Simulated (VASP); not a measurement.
# Hf8HO16 (a cell with a defect) in VASP: notebook

Runs on Hf8HO16 (a cell with a defect). Level: LDA. Tasks: single point.

Everything below comes from runs of VASP 6.6.1. Logs are shortened: lines on timing, memory, paths and dates and some standing lists are left out, and cuts for length are marked.

## 1. The cell of the first run

The cell holds a defect, 25 atoms: a = 7.192 Å, b = 7.352 Å, c = 7.330 Å, α = 58.66°, β = 60.82°, γ = 60.52°.

## 2. Single point, LDA

Contents of INCAR:

```
PREC = Accurate
ENCUT = 520
EDIFF = 1E-6
ISMEAR = -1
SIGMA = 0.01
LREAL = F
LASPH = T
NELM = 120
ALGO = Normal
ISIF = 2
LWAVE = F
LCHARG = F
GGA = CA
NBANDS = 106
NELECT = 178.0
GGA_COMPAT = F
```

Contents of KPOINTS:

```
Automatic mesh
0
Gamma
  1 1 1
  0.25 0.25 0.25
```

Contents of POSCAR:

```
Hf8HO16
1.0
    0.0000000000      5.0697034800      5.1017273300
    5.2943205200      0.0000000000      5.1017273300
    5.2943205200      5.0697034800      0.0000000000
Hf O H
8 16 1
Direct
    0.2496385500     -0.0025594100      0.0208044700
    0.7503518000      0.5003965100      0.5134890800
    0.2871309000      0.4748732700      0.9760147900
    0.7765241200      0.9711182000      0.4918387000
    0.2299906000      0.0273767000      0.4980906800
    0.7350359100      0.4515683400      0.0634349200
    0.2444981900      0.4854642700      0.4873265100
    0.7575123400      0.9838559000      0.9682654600
    0.0798339200      0.3687362300     -0.0513084300
    0.5380780900      0.8231280800      0.5259467300
    0.4346492300      0.4583047700      0.6385809900
    0.9081744300      0.9814060200      0.1475267200
    0.1058272900      0.3837334500      0.3302640500
    0.5979118400      0.8978011200      0.8373255700
    0.3497037600      0.6419006600      0.1211331100
    0.8535510700      0.1375878700      0.6271073300
    0.1398347500      0.8565628100      0.4018409700
    0.6408559200      0.3574767900      0.8952321900
    0.4012190300      0.0902365000      0.1332409600
    0.8990941400      0.6066261700      0.6067693700
    0.2026206300      0.1564070800      0.7089742500
    0.7221966000      0.6520781500      0.1956153500
    0.0953659000      0.7856151900      0.8373833800
    0.5359556200      0.2575452900      0.3517449200
    0.8773457000      1.2383619100      0.2858337200
```

Potentials or basis: VASP PAW LDA potentials, release 64 (Hf_pv, O, H).

Launch:

```
> cat potpaw_LDA.64/Hf_pv/POTCAR potpaw_LDA.64/O/POTCAR potpaw_LDA.64/H/POTCAR > POTCAR
> mpirun -np 1 vasp_std > vasp.out
```

OUTCAR:

```text
PREC = Accurate
   ENCUT = 520
   EDIFF = 1E-6
   ISMEAR = -1
   LREAL = F
   LASPH = T
   NELM = 120
   ISIF = 2
   GGA = CA
   NELECT = 178.0

 ion  position               nearest neighbor table
   1  0.250  0.997  0.021-  21 2.07  19 2.13  14 2.13  15 2.13  12 2.20   9 2.25  17 2.27   8 3.44
                             4 3.47   3 3.49   7 3.53   5 3.55   6 3.57   7 3.69   6 3.79   5 3.79
   2  0.750  0.500  0.513-  22 2.06  20 2.08  11 2.11  10 2.12  16 2.17  13 2.18  18 2.27   3 3.40
                             7 3.41   4 3.48   5 3.50   8 3.51   6 3.56   8 3.72   7 3.79   6 3.81
   3  0.287  0.475  0.976-  23 2.00  18 2.11   9 2.11  13 2.15  11 2.21  15 2.28  19 2.29   2 3.40
                             1 3.49   6 3.49   5 3.51   8 3.53   7 3.65   7 3.70   5 3.73   6 3.78
   4  0.777  0.971  0.492-  25 1.98  24 2.09  14 2.11  17 2.17  20 2.17  12 2.19  16 2.29  10 2.31
                             6 3.28   1 3.47   2 3.48   8 3.48   7 3.50   5 3.51   5 3.72   7 3.83
   5  0.230  0.027  0.498-  10 2.01  21 2.09  13 2.14  17 2.16  19 2.22  16 2.24  23 2.24  24 2.89
                             7 3.38   8 3.47   2 3.50   4 3.51   3 3.51   1 3.55   4 3.72   3 3.73
   6  0.735  0.452  0.063-  25 1.88   9 2.06  22 2.09  24 2.12  18 2.15  15 2.34  14 2.69  20 2.72
                            12 2.86   4 3.28   7 3.38   3 3.49   2 3.56   1 3.57   8 3.67   8 3.77
   7  0.244  0.485  0.487-  11 2.03  20 2.06  24 2.11  21 2.18  15 2.18  17 2.25  13 2.37   9 2.77
                             6 3.38   5 3.38   2 3.41   4 3.50   1 3.53   3 3.65   1 3.69   3 3.70
   8  0.758  0.984  0.968-  16 2.04  12 2.06  19 2.15  23 2.16  22 2.18  14 2.25  18 2.28   1 3.44
                             5 3.47   4 3.48   2 3.51   3 3.53   6 3.67   2 3.72   6 3.77   1 3.80
   9  0.080  0.369  0.949-   6 2.06   3 2.11   1 2.25   7 2.77
  10  0.538  0.823  0.526-   5 2.01   2 2.12   4 2.31
  11  0.435  0.458  0.639-   7 2.03   2 2.11   3 2.21
  12  0.908  0.981  0.148-   8 2.06   4 2.19   1 2.20   6 2.86
  13  0.106  0.384  0.330-   5 2.14   3 2.15   2 2.18   7 2.37
  14  0.598  0.898  0.837-   4 2.11   1 2.13   8 2.25   6 2.69
  15  0.350  0.642  0.121-   1 2.13   7 2.18   3 2.28   6 2.34
  16  0.854  0.138  0.627-   8 2.04   2 2.17   5 2.24   4 2.29
  17  0.140  0.857  0.402-   5 2.16   4 2.17   7 2.25   1 2.27
  18  0.641  0.357  0.895-   3 2.11   6 2.15   2 2.27   8 2.28
  19  0.401  0.090  0.133-   1 2.13   8 2.15   5 2.22   3 2.29
  20  0.899  0.607  0.607-   7 2.06   2 2.08   4 2.17   6 2.72
  21  0.203  0.156  0.709-   1 2.07   5 2.09   7 2.18
  22  0.722  0.652  0.196-   2 2.06   6 2.09   8 2.18
  23  0.095  0.786  0.837-   3 2.00   8 2.16   5 2.24
  24  0.536  0.258  0.352-   4 2.09   7 2.11   6 2.12   5 2.89
  25  0.877  0.238  0.286-   6 1.88   4 1.98

  LATTYP: Found a face centered orthorhombic cell.
 ALAT       =    10.1394069600
 B/A-ratio  =     1.0063167107
 C/A-ratio  =     1.0443057549

  Lattice vectors:

 A1 = (  -5.2943205200,   0.0000000000,  -5.1017273300)
 A2 = (  -5.2943205200,   5.0697034800,   0.0000000000)
 A3 = (   0.0000000000,   5.0697034800,  -5.1017273300)

Analysis of symmetry for initial positions (statically):
[... 166 lines left out ...]
   EFERMI_NEDOS =   21; number of points for ismear=-14 and -15
   IALGO  =     38    algorithm
   IMIX   =      4    mixing-type and parameters
     AMIX     =   0.40;   BMIX     =  1.00
     AMIX_MAG =   1.60;   BMIX_MAG =  1.00
  volume/ion in A,a.u.               =      10.95        73.93
  Fermi-wavevector in a.u.,A,eV,Ry     =   1.418082  2.679787 27.360743  2.010958
  Thomas-Fermi vector in A             =   2.539245
   LORBIT       =      0    0 simple, 1 ext, 2 COOP (PROOUT), +10 PAW based schemes
   GGA     = CA    functional components
   LHFCALC =     F    Hartree Fock is set to
   AEXX    =    0.0000 exact exchange contribution
   IVDW    =     0    specifies the selected vdW correction
   LEPSILON=     F    determine dielectric tensor
   LRPA    =     F    only Hartree local field effects (RPA)
 non-spin polarized calculation
  energy-cutoff  :      520.00
  volume of cell :      273.87
 maximum number of plane-waves:      7389
 NGX is ok and might be reduce to    54
   NGX = 27   NGY = 27   NGZ = 27

 number of electron     178.0000008 magnetization

 Free energy of the ion-electron system (eV)
  ---------------------------------------------------
  ext. energy  EPLUGINS =         0.00000000
  ---------------------------------------------------
  free energy    TOTEN  =      -260.30212132 eV

  energy without entropy =     -260.30212132  energy(sigma->0) =     -260.30212132

 E-fermi :   4.0483     XC(G=0): -12.1522

 val. band max:        3.7124357378   @ k =   0.2500   0.2500   0.2500
 cond. band min:       7.2898231222   @ k =  -0.2500   0.0000   0.0000
 fundamental gap:      3.5773873844
 Fermi energy:         4.0482642829

 k-point     1 :       0.2500    0.2500    0.2500
  band No.  band energies     occupation
      1     -26.4024      2.00000
      2     -26.3810      2.00000
      3     -26.3574      2.00000
      4     -26.3371      2.00000
      5     -26.3086      2.00000
      6     -26.2853      2.00000
[... 405 lines left out ...]
    100       8.7091      0.00000
    101       8.8254      0.00000
 [bands above 101 left out]

------------------------ aborting loop because EDIFF is reached ----------------------------------------

  FORCE on cell =-STRESS in cart. coord.  units (eV):
  Direction    XX          YY          ZZ          XY          YZ          ZX
  --------------------------------------------------------------------------------------
  -------------------------------------------------------------------------------------
  Total      -16.3241472    -14.7419500    -13.1611593     -0.7853671      1.1560070     -3.1151477
  in kB      -95.4994909    -86.2433241    -76.9953858     -4.5945531      6.7628694    -18.2242302
  external PRESSURE =     -86.2460669 kB  Pullay stress =       0.0000000 kB

 VOLUME and BASIS-vectors are now :
 -----------------------------------------------------------------------------
  energy-cutoff  :      520.00
  volume of cell :      273.87
      direct lattice vectors                 reciprocal lattice vectors
     0.000000000  5.069703480  5.101727330    -0.094440825  0.098625097  0.098006022
     5.294320520  0.000000000  5.101727330     0.094440825 -0.098625097  0.098006022
     5.294320520  5.069703480  0.000000000     0.094440825  0.098625097 -0.098006022

 POSITION                                       TOTAL-FORCE (eV/Angst)
 -----------------------------------------------------------------------------------
      5.39092      1.37107      6.36226        -0.078206      0.136020      0.262786
      5.36784      6.40730      6.38098         0.184147      0.042834     -0.017380
      7.68147      6.40377      3.88754        -0.242492     -0.019509     -0.117444
      7.74536      6.43022      8.91599        -0.071900      0.107407     -0.142721
      2.78199      3.69116      1.31302        -0.026665      0.035713      0.053212
      2.72659      4.04801      6.05373        -0.084622     -0.023389     -0.144318
[... 17 lines left out ...]
      3.22578      4.50038      4.04823         0.039673      0.112136      0.330471
      2.77526      5.89697      5.69204        -0.027054     -0.027128     -0.021161
 -----------------------------------------------------------------------------------
    total drift:                               -0.000137      0.000368     -0.000342

  FREE ENERGIE OF THE ION-ELECTRON SYSTEM (eV)
  ---------------------------------------------------
  free  energy   TOTEN  =      -260.3021213189 eV

  energy  without entropy=     -260.3021213189  energy(sigma->0) =     -260.30212132
```

OSZICAR:

```text
N       E                     dE             d eps       ncg     rms          rms(c)
DAV:   1     0.118725595519E+04    0.11873E+04   -0.10169E+05   848   0.169E+03
DAV:   2    -0.216994112475E+03   -0.14043E+04   -0.13634E+04  1056   0.435E+02
DAV:   3    -0.302755438855E+03   -0.85761E+02   -0.85307E+02   976   0.970E+01
DAV:   4    -0.304291582819E+03   -0.15361E+01   -0.15308E+01   992   0.138E+01
DAV:   5    -0.304327755100E+03   -0.36172E-01   -0.36118E-01   984   0.188E+00    0.151E+02
DAV:   6    -0.261981261381E+03    0.42346E+02   -0.24655E+02   934   0.439E+01    0.130E+02
DAV:   7    -0.260631278256E+03    0.13500E+01   -0.14727E+01   992   0.136E+01    0.756E+01
DAV:   8    -0.260401100429E+03    0.23018E+00   -0.16278E+00   984   0.442E+00    0.139E+01
DAV:   9    -0.260307183968E+03    0.93916E-01   -0.39949E-01   928   0.227E+00    0.524E+00
DAV:  10    -0.260302317619E+03    0.48663E-02   -0.36490E-02  1008   0.627E-01    0.856E-01
DAV:  11    -0.260302201136E+03    0.11648E-03   -0.59815E-03   968   0.331E-01    0.497E-01
DAV:  12    -0.260302141670E+03    0.59465E-04   -0.15853E-03   984   0.145E-01    0.187E-01
DAV:  13    -0.260302120134E+03    0.21537E-04   -0.44482E-04   960   0.744E-02    0.454E-02
DAV:  14    -0.260302121052E+03   -0.91848E-06   -0.49963E-05   952   0.259E-02    0.241E-02
DAV:  15    -0.260302121525E+03   -0.47270E-06   -0.11429E-05   856   0.120E-02    0.165E-02
DAV:  16    -0.260302121319E+03    0.20597E-06   -0.12399E-06   544   0.486E-03
   1 F= -.26030212E+03 E0= -.26030212E+03  d E =-.460415E-15
```

It took 4.7 min on 1 thread of Intel Xeon (Emerald Rapids), shared host; peak memory 0.37 GiB.

Results:

```
Free energy   : -260.3021 eV
Largest force : 0.435 eV/Å
```

Forces on the atoms (eV/Å):
```
Hf  -0.078  0.136  0.263
Hf   0.184  0.043 -0.017
Hf  -0.242 -0.020 -0.117
Hf  -0.072  0.107 -0.143
Hf  -0.027  0.036  0.053
Hf  -0.085 -0.023 -0.144
Hf   0.087  0.104 -0.077
Hf  -0.158  0.007  0.121
O    0.136  0.117 -0.157
O   -0.008 -0.081  0.131
O    0.042 -0.073  0.077
O    0.087 -0.029  0.028
O   -0.072  0.132 -0.091
O    0.112 -0.029  0.079
O    0.207  0.048 -0.030
O    0.137 -0.035 -0.099
O    0.049 -0.127 -0.088
O    0.082 -0.144 -0.123
O    0.060 -0.201  0.047
O   -0.337 -0.254  0.104
O   -0.139  0.023 -0.111
O   -0.031  0.083 -0.142
O    0.052  0.094  0.128
O    0.040  0.112  0.330
H   -0.027 -0.027 -0.021
```

Levels at points of the mesh, in eV from the Fermi level:
```tsv
k point	band 85	band 86	band 87	band 88	band 89	band 90	band 91	band 92	band 93	band 94
(0.25, 0.25, 0.25)	-1.45	-1.40	-1.16	-1.10	-0.34	3.38	3.47	3.63	3.91	3.94
```

Caveat: the cell carries a net charge on a neutralising background, which shifts energy and pressure; the cell is charged against a uniform background, so pressure and absolute levels hang on convention; spin-orbit coupling is left out, which moves the levels of the heavy elements.

## 3. Single point, LDA

Contents of INCAR:

```
PREC     = Accurate       # precision mode
ENCUT    = 520            # plane-wave cutoff, eV
EDIFF    = 1E-6           # SCF threshold, eV
ISMEAR   = -1             # smearing method
SIGMA    = 0.01           # smearing width, eV
LREAL    = False          # projectors in reciprocal space
LASPH    = True           # aspherical terms in the spheres
NELM     = 120            # most SCF steps
ALGO     = Normal         # electronic algorithm
ISIF     = 2              # what is computed and relaxed
LWAVE    = False          # write WAVECAR
LCHARG   = True           # write CHGCAR
GGA      = CA             # functional
LELF     = True           # ELF
LVHAR    = True         
NBANDS   = 106            # bands
NELECT   = 178.0        
GGA_COMPAT= False
```

KPOINTS is that of step 2.

Contents of POSCAR:

```
Hf8HO16
1.0
    0.0000000000      5.0697034800      5.1017273300
    5.2943205200      0.0000000000      5.1017273300
    5.2943205200      5.0697034800      0.0000000000
Hf O H
8 16 1
Direct
    0.2507158000     -0.0044834500      0.0318092000
    0.7357839300      0.4667554200      0.5654085400
    0.2586096100      0.4552995900      1.0251907600
    0.6936413300      0.9845426300      0.5390520000
    0.1830743300     -0.0004933100      0.5857360200
    0.7577587800      0.4972701000      0.0054947400
    0.2542333000      0.5059556100      0.4695754800
    0.7545072600      0.9272619000      1.0632088700
    0.0603711600      0.3081354300      0.0360026500
    0.5388976100      0.8416650700      0.4791925500
    0.4124237900      0.4641927800      0.6567173300
    0.9757495200      1.1064977300     -0.1154073600
    0.1215266000      0.3380223600      0.3875808000
    0.6072240900      0.8352400600      0.8999218700
    0.2593207100      0.6728497600      0.1369395300
    0.8229998300      0.1348268000      0.6053510800
    0.1847209400      0.8591415600      0.3884841400
    0.5769948900      0.4632048000      0.8852776700
    0.4404134600      0.1197720800      0.0736237700
    0.9096521600      0.5979138100      0.6313841500
    0.3497428700      0.1228002200      0.6716399100
    0.7599246500      0.5994676300      0.2336328400
    0.0519054100      0.7456740900      0.8600781200
    0.5940704000      0.2966378200      0.2950568700
    0.8780631400      0.9225890500      0.2580603100
```

Potentials or basis: VASP PAW LDA potentials, release 64 (Hf_pv, O, H).

Launch:

```
> cat potpaw_LDA.64/Hf_pv/POTCAR potpaw_LDA.64/O/POTCAR potpaw_LDA.64/H/POTCAR > POTCAR
> mpirun -np 1 vasp_std > vasp.out
```

Run time: 4.5 min. Hardware: 1 thread of Intel Xeon 8481C, shared host; peak memory 0.37 GiB.

It converged, with:

```yaml
Free_energy: -259.2317 eV
Largest_force: 0.525 eV/Å
```

Forces on the atoms (eV/Å):
```
Hf   0.048 -0.032  0.078
Hf   0.083 -0.030 -0.070
Hf  -0.271 -0.025  0.043
Hf   0.366 -0.118 -0.357
Hf   0.244 -0.141 -0.185
Hf  -0.262  0.020 -0.178
Hf  -0.010 -0.031  0.006
Hf  -0.291 -0.271 -0.101
O    0.030  0.117  0.237
O   -0.004 -0.046  0.056
O   -0.032 -0.057  0.113
O   -0.336  0.153 -0.285
O    0.003  0.125 -0.037
O   -0.006  0.031  0.195
O    0.090  0.040 -0.037
O    0.148 -0.030  0.233
O   -0.166  0.057  0.000
O    0.068 -0.021  0.082
O   -0.138 -0.138 -0.163
O   -0.024 -0.044 -0.059
O   -0.099  0.125  0.029
O    0.172 -0.047 -0.022
O    0.143  0.150  0.267
O    0.232  0.186  0.115
H    0.011  0.027  0.042
```

Levels at points of the mesh, in eV from the Fermi level:
```
           k point  band 87  band 88  band 89  band 90  band 91  band 92
(0.25, 0.25, 0.25)    -0.79    -0.55    -0.32     3.49     3.63     3.94
```

Caveat: the cell carries a net charge on a neutralising background, which shifts energy and pressure; the cell is charged against a uniform background, so pressure and absolute levels hang on convention; spin-orbit coupling is left out, which moves the levels of the heavy elements.
